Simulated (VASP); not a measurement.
# Hf4H3 (Pm-3m) in VASP: notebook, part 2 of 2

VASP 6.6.1.

## 3. Relaxation of cell and atoms, PBE (atoms taken out)

File INCAR:

```
PREC = Accurate
ENCUT = 500
EDIFF = 1E-7
ISMEAR = 0
SIGMA = 0.2
LREAL = F
LASPH = T
NELM = 120
ALGO = Normal
ISIF = 3
LWAVE = F
LCHARG = F
GGA = PE
IBRION = 2
NSW = 36
EDIFFG = -0.08
GGA_COMPAT = F
NELMIN = 4
```

File KPOINTS:

```
Automatic mesh
0
Gamma
  4 4 4
```

File POSCAR:

```
Hf4H3
1.0
    4.6000000000      0.0000000000      0.0000000000
    0.0000000000      4.6000000000      0.0000000000
    0.0000000000      0.0000000000      4.6000000000
Hf H
4 3
Direct
    0.0000000000      0.0000000000      0.0000000000
    0.5000000000      0.0000000000      0.5000000000
    0.5000000000      0.5000000000      0.0000000000
    0.0000000000      0.5000000000      0.5000000000
    0.5000000000      0.0000000000      0.0000000000
    0.0000000000      0.5000000000      0.0000000000
    0.0000000000      0.0000000000      0.5000000000
```

Potentials or basis: VASP PAW PBE potentials, release 64 (Hf_pv, H).

Run with:

```sh
> cat potpaw_PBE.64/Hf_pv/POTCAR potpaw_PBE.64/H/POTCAR > POTCAR
> mpirun -np 1 vasp_std > vasp.out
```

OUTCAR:

```text
PREC = Accurate
   ENCUT = 500
   EDIFF = 1E-7
   ISMEAR = 0
   LREAL = F
   LASPH = T
   NELM = 120
   ISIF = 3
   GGA = PE
   IBRION = 2
   NSW = 36
   EDIFFG = -0.08
   NELMIN = 4

 ion  position               nearest neighbor table
   1  0.000  0.000  0.000-   5 2.30   6 2.30   7 2.30   7 2.30   6 2.30   5 2.30   2 3.25   4 3.25
                             2 3.25   3 3.25   4 3.25   3 3.25   4 3.25   2 3.25   3 3.25   4 3.25
   2  0.500  0.000  0.500-   5 2.30   7 2.30   5 2.30   7 2.30   3 3.25   1 3.25   3 3.25   4 3.25
                             3 3.25   4 3.25   3 3.25   1 3.25   4 3.25   1 3.25   1 3.25   4 3.25
   3  0.500  0.500  0.000-   5 2.30   6 2.30   5 2.30   6 2.30   2 3.25   2 3.25   4 3.25   1 3.25
                             2 3.25   4 3.25   2 3.25   1 3.25   4 3.25   1 3.25   4 3.25   1 3.25
   4  0.000  0.500  0.500-   6 2.30   7 2.30   6 2.30   7 2.30   2 3.25   1 3.25   3 3.25   3 3.25
                             1 3.25   2 3.25   1 3.25   1 3.25   2 3.25   3 3.25   3 3.25   2 3.25
   5  0.500  0.000  0.000-   1 2.30   2 2.30   3 2.30   2 2.30   3 2.30   1 2.30
   6  0.000  0.500  0.000-   1 2.30   3 2.30   4 2.30   4 2.30   1 2.30   3 2.30
   7  0.000  0.000  0.500-   1 2.30   2 2.30   4 2.30   1 2.30   4 2.30   2 2.30

  LATTYP: Found a simple cubic cell.
 ALAT       =     4.6000000000

  Lattice vectors:

 A1 = (   4.6000000000,   0.0000000000,   0.0000000000)
 A2 = (   0.0000000000,   4.6000000000,   0.0000000000)
 A3 = (   0.0000000000,   0.0000000000,   4.6000000000)

Analysis of symmetry for initial positions (statically):
=====================================================================
 Subroutine PRICEL returns:
 Original cell was already a primitive cell.

 Routine SETGRP: Setting up the symmetry group for a
 simple cubic supercell.

 Subroutine GETGRP returns: Found 48 space group operations
 (whereof 48 operations were pure point group operations)
 out of a pool of 48 trial point group operations.

The static configuration has the point symmetry O_h .

Analysis of symmetry for dynamics (positions and initial velocities):
=====================================================================
 Subroutine PRICEL returns:
 Original cell was already a primitive cell.

 Routine SETGRP: Setting up the symmetry group for a
 simple cubic supercell.
[... 115 lines left out ...]
   ISMEAR =     0;   SIGMA  =   0.20  broadening in eV -4-tet -1-fermi 0-gaus
   EFERMI_NEDOS =   21; number of points for ismear=-14 and -15
   IALGO  =     38    algorithm
   IMIX   =      4    mixing-type and parameters
     AMIX     =   0.40;   BMIX     =  1.00
     AMIX_MAG =   1.60;   BMIX_MAG =  1.00
  volume/ion in A,a.u.               =      13.91        93.84
  Fermi-wavevector in a.u.,A,eV,Ry     =   1.246828  2.356163 21.151340  1.554580
  Thomas-Fermi vector in A             =   2.380988
   LORBIT       =      0    0 simple, 1 ext, 2 COOP (PROOUT), +10 PAW based schemes
   GGA     = PE    functional components
   LHFCALC =     F    Hartree Fock is set to
   AEXX    =    0.0000 exact exchange contribution
   IVDW    =     0    specifies the selected vdW correction
   LEPSILON=     F    determine dielectric tensor
   LRPA    =     F    only Hartree local field effects (RPA)
 conjugate gradient relaxation of ions
 non-spin polarized calculation
 Gauss-broadening in eV      SIGMA  =   0.20
  energy-cutoff  :      500.00
  volume of cell :       97.34
 maximum number of plane-waves:      2517
 NGX is ok and might be reduce to    36

--------------------------------------- Ionic step        1  -------------------------------------------

 number of electron      43.0000009 magnetization

 Free energy of the ion-electron system (eV)
  ---------------------------------------------------
  ext. energy  EPLUGINS =         0.00000000
  ---------------------------------------------------
  free energy    TOTEN  =       -51.17286871 eV

  energy without entropy =      -51.05797241  energy(sigma->0) =      -51.11542056

------------------------ aborting loop because EDIFF is reached ----------------------------------------

  FORCE on cell =-STRESS in cart. coord.  units (eV):
  Direction    XX          YY          ZZ          XY          YZ          ZX
  --------------------------------------------------------------------------------------
  -------------------------------------------------------------------------------------
  Total       -3.2400197     -3.2400197     -3.2400197     -0.0000000     -0.0000000      0.0000000
  in kB      -53.3316147    -53.3316147    -53.3316147     -0.0000000     -0.0000000      0.0000000
  external PRESSURE =     -53.3316147 kB  Pullay stress =       0.0000000 kB
[... 69 lines left out ...]
--------------------------------------- Ionic step        3  -------------------------------------------

 number of electron      43.0000002 magnetization

 Free energy of the ion-electron system (eV)
  ---------------------------------------------------
  ext. energy  EPLUGINS =         0.00000000
  ---------------------------------------------------
  free energy    TOTEN  =       -51.24476759 eV

  energy without entropy =      -51.12275269  energy(sigma->0) =      -51.18376014

 E-fermi :   5.1312     XC(G=0): -11.4955

 val. band max:        5.0602387370   @ k =   0.2500   0.2500   0.2500
 cond. band min:       5.1961727310   @ k =   0.5000   0.2500   0.2500
 fundamental gap:      0.1359339940
 Fermi energy:         5.1311760112

 k-point     1 :       0.0000    0.0000    0.0000
  band No.  band energies     occupation
      1     -25.7748      2.00000
      2     -25.7748      2.00000
      3     -25.7748      2.00000
      4     -25.3762      2.00000
      5     -25.3762      2.00000
      6     -25.3762      2.00000
[... 303 lines left out ...]
  FREE ENERGIE OF THE ION-ELECTRON SYSTEM (eV)
  ---------------------------------------------------
  free  energy   TOTEN  =       -51.2447675900 eV

  energy  without entropy=      -51.1227526871  energy(sigma->0) =      -51.18376014

 reached required accuracy - stopping structural energy minimisation
```

It took 2.2 min on 1 thread of Intel Xeon 8481C, shared host; peak memory 0.22 GiB.

What came out:

```yaml
Free_energy: -51.2448 eV
Relaxed_volume: 13.31 Å³/atom
Relaxed_cell: a = 4.533 Å, b = 4.533 Å, c = 4.533 Å, α = 90.00°, β = 90.00°, γ = 90.00°
Space_group_after_relaxing_to_0.1_Å: Pm-3m (No. 221)
Energy_gained_by_relaxing: 10.3 meV/atom
Ionic_steps: 3
Pressure_after_relaxing: 0.0 GPa
Band_gap_on_the_k_mesh: zero (an odd number of electrons rules out a gap without spin polarisation)
```

Step by step:
```
step  energy change (eV)  largest force (eV/Å)  pressure (GPa)  volume (Å³)
   1              0.0000                0.0000           -5.33        97.34
   2             -0.0497                0.0000            3.29        90.96
   3             -0.0719                0.0000            0.00        93.16
```

Final structure:
```
Hf H
1.0
     4.53332    0.00000    0.00000
     0.00000    4.53332    0.00000
     0.00000    0.00000    4.53332
Hf H
4 3
Direct
  0.00000 0.00000 0.00000
  0.50000 0.00000 0.50000
  0.50000 0.50000 0.00000
  0.00000 0.50000 0.50000
  0.50000 0.00000 0.00000
  0.00000 0.50000 0.00000
  0.00000 0.00000 0.50000
```

Caveat: the cell differs from its parent crystal (atoms taken out); spin-orbit coupling is left out, which moves the levels of the heavy elements; an odd number of electrons without spin polarisation forces a metal; a magnetic or distorted state may lie lower.

## 4. Single point, PBE (atoms taken out)

File INCAR:

```
PREC = Accurate ; ENCUT = 500
EDIFF = 1E-6 ; ISMEAR = 0
SIGMA = 0.2 ; LREAL = F
LASPH = T ; NELM = 120
ALGO = Normal ; ISIF = 2
LWAVE = F ; LCHARG = F
GGA = PE ; NBANDS = 30
GGA_COMPAT = F
```

File KPOINTS:

```
regular mesh
0
Gamma
  4 4 4
```

Edit POSCAR of step 3 so:

```diff
@@ -2,5 +2,5 @@
 1.0
-    4.6000000000      0.0000000000      0.0000000000
-    0.0000000000      4.6000000000      0.0000000000
-    0.0000000000      0.0000000000      4.6000000000
+    4.5485249290      0.0000000000      0.0000000000
+    0.0000000000      4.5485249290      0.0000000000
+    0.0000000000      0.0000000000      4.5485249290
 Hf H
```

Potentials or basis: VASP PAW PBE potentials, release 64 (Hf_pv, H).

Run with:

```sh
> cat potpaw_PBE.64/Hf_pv/POTCAR potpaw_PBE.64/H/POTCAR > POTCAR
> mpirun -np 1 vasp_std > vasp.out
```

OUTCAR:

```text
PREC = Accurate
   ENCUT = 500
   EDIFF = 1E-6
   ISMEAR = 0
   LREAL = F
   LASPH = T
   NELM = 120
   ISIF = 2
   GGA = PE

 ion  position               nearest neighbor table
   1  0.000  0.000  0.000-   5 2.27   6 2.27   7 2.27   7 2.27   6 2.27   5 2.27   2 3.22   4 3.22
                             2 3.22   3 3.22   4 3.22   3 3.22   4 3.22   2 3.22   3 3.22   4 3.22
   2  0.500  0.000  0.500-   5 2.27   7 2.27   5 2.27   7 2.27   3 3.22   1 3.22   3 3.22   4 3.22
                             3 3.22   4 3.22   3 3.22   1 3.22   4 3.22   1 3.22   1 3.22   4 3.22
   3  0.500  0.500  0.000-   5 2.27   6 2.27   5 2.27   6 2.27   2 3.22   2 3.22   4 3.22   1 3.22
                             2 3.22   4 3.22   2 3.22   1 3.22   4 3.22   1 3.22   4 3.22   1 3.22
   4  0.000  0.500  0.500-   6 2.27   7 2.27   6 2.27   7 2.27   2 3.22   1 3.22   3 3.22   3 3.22
                             1 3.22   2 3.22   1 3.22   1 3.22   2 3.22   3 3.22   3 3.22   2 3.22
   5  0.500  0.000  0.000-   1 2.27   2 2.27   3 2.27   2 2.27   3 2.27   1 2.27
   6  0.000  0.500  0.000-   1 2.27   3 2.27   4 2.27   4 2.27   1 2.27   3 2.27
   7  0.000  0.000  0.500-   1 2.27   2 2.27   4 2.27   1 2.27   4 2.27   2 2.27

  LATTYP: Found a simple cubic cell.
 ALAT       =     4.5485249290

  Lattice vectors:

 A1 = (   4.5485249290,   0.0000000000,   0.0000000000)
 A2 = (   0.0000000000,   4.5485249290,   0.0000000000)
 A3 = (   0.0000000000,   0.0000000000,   4.5485249290)

Analysis of symmetry for initial positions (statically):
=====================================================================
 Subroutine PRICEL returns:
 Original cell was already a primitive cell.

 Routine SETGRP: Setting up the symmetry group for a
 simple cubic supercell.

 Subroutine GETGRP returns: Found 48 space group operations
 (whereof 48 operations were pure point group operations)
 out of a pool of 48 trial point group operations.

The static configuration has the point symmetry O_h .

Analysis of symmetry for dynamics (positions and initial velocities):
=====================================================================
 Subroutine PRICEL returns:
 Original cell was already a primitive cell.

 Routine SETGRP: Setting up the symmetry group for a
[... 129 lines left out ...]
   IVDW    =     0    specifies the selected vdW correction
   LEPSILON=     F    determine dielectric tensor
   LRPA    =     F    only Hartree local field effects (RPA)
 non-spin polarized calculation
 Gauss-broadening in eV      SIGMA  =   0.20
  energy-cutoff  :      500.00
  volume of cell :       94.10
 maximum number of plane-waves:      2440
 NGX is ok and might be reduce to    36

 number of electron      43.0000007 magnetization

 Free energy of the ion-electron system (eV)
  ---------------------------------------------------
  ext. energy  EPLUGINS =         0.00000000
  ---------------------------------------------------
  free energy    TOTEN  =       -51.23896198 eV

  energy without entropy =      -51.11903883  energy(sigma->0) =      -51.17900040

 E-fermi :   5.0605     XC(G=0): -11.4497

 val. band max:        4.9881963811   @ k =   0.2500   0.2500   0.2500
 cond. band min:       5.1224832070   @ k =   0.5000   0.2500   0.2500
 fundamental gap:      0.1342868260
 Fermi energy:         5.0605170469

 k-point     1 :       0.0000    0.0000    0.0000
  band No.  band energies     occupation
      1     -25.8591      2.00000
      2     -25.8591      2.00000
      3     -25.8591      2.00000
      4     -25.4743      2.00000
      5     -25.4743      2.00000
      6     -25.4743      2.00000
[... 319 lines left out ...]
     29      10.7085      0.00000
     30      10.7637      0.00000

------------------------ aborting loop because EDIFF is reached ----------------------------------------

  FORCE on cell =-STRESS in cart. coord.  units (eV):
  Direction    XX          YY          ZZ          XY          YZ          ZX
  --------------------------------------------------------------------------------------
  -------------------------------------------------------------------------------------
  Total       -0.7704499     -0.7704499     -0.7704499     -0.0000000     -0.0000000      0.0000000
  in kB      -13.1172634    -13.1172634    -13.1172634     -0.0000000     -0.0000000      0.0000000
  external PRESSURE =     -13.1172634 kB  Pullay stress =       0.0000000 kB

 VOLUME and BASIS-vectors are now :
 -----------------------------------------------------------------------------
  energy-cutoff  :      500.00
  volume of cell :       94.10
      direct lattice vectors                 reciprocal lattice vectors
     4.548524929  0.000000000  0.000000000     0.219851494  0.000000000  0.000000000
     0.000000000  4.548524929  0.000000000     0.000000000  0.219851494  0.000000000
     0.000000000  0.000000000  4.548524929     0.000000000  0.000000000  0.219851494

 POSITION                                       TOTAL-FORCE (eV/Angst)
 -----------------------------------------------------------------------------------
      0.00000      0.00000      0.00000         0.000000      0.000000      0.000000
      2.27426      0.00000      2.27426         0.000000      0.000000      0.000000
      2.27426      2.27426      0.00000         0.000000      0.000000      0.000000
      0.00000      2.27426      2.27426         0.000000      0.000000      0.000000
      2.27426      0.00000      0.00000         0.000000      0.000000      0.000000
      0.00000      2.27426      0.00000         0.000000      0.000000      0.000000
      0.00000      0.00000      2.27426         0.000000      0.000000      0.000000
 -----------------------------------------------------------------------------------
    total drift:                                0.000000      0.000000      0.000000

  FREE ENERGIE OF THE ION-ELECTRON SYSTEM (eV)
  ---------------------------------------------------
  free  energy   TOTEN  =       -51.2389619792 eV

  energy  without entropy=      -51.1190388280  energy(sigma->0) =      -51.17900040
```

Wall time 26 s (1 thread of Intel Xeon (Emerald Rapids), shared host); peak memory 0.21 GiB.

Results:

```
Free energy            : -51.2390 eV
Pressure               : -1.3 GPa
Band gap on the k mesh : zero (an odd number of electrons rules out a gap without spin polarisation)
```

Caveat: the cell differs from its parent crystal (atoms taken out); spin-orbit coupling is left out, which moves the levels of the heavy elements; an odd number of electrons without spin polarisation forces a metal; a magnetic or distorted state may lie lower.

## 5. Summary

```tsv
task	cell	k mesh	gap on the mesh (eV)	pressure (GPa)	relaxed volume (Å³/atom)
relaxation of cell and atoms	relaxed from a = 4.996 Å, 7 atoms, atomic positions A	3 × 3 × 3	none	0.0	19.13
relaxation of cell and atoms	relaxed from a = 4.600 Å, 7 atoms, atomic positions B	4 × 4 × 4	none	0.0	13.31
single point	a = 4.549 Å, 7 atoms, atomic positions B	4 × 4 × 4	none	-1.3	-
```

Alike in all rows: level PBE; potentials or basis VASP PAW PBE potentials, release 64 (Hf_pv, H); no spin polarisation; cutoff (eV) 500; smearing gaussian 0.2 eV.

Caveats: some runs use coarse meshes; spin-orbit coupling is left out, which moves the levels of the heavy elements; an odd number of electrons without spin polarisation forces a metal; a magnetic or distorted state may lie lower.

Absolute energies hang on the potentials; compare differences alone.

The gap in the log of VASP goes by the Fermi energy; the results here count the filled bands.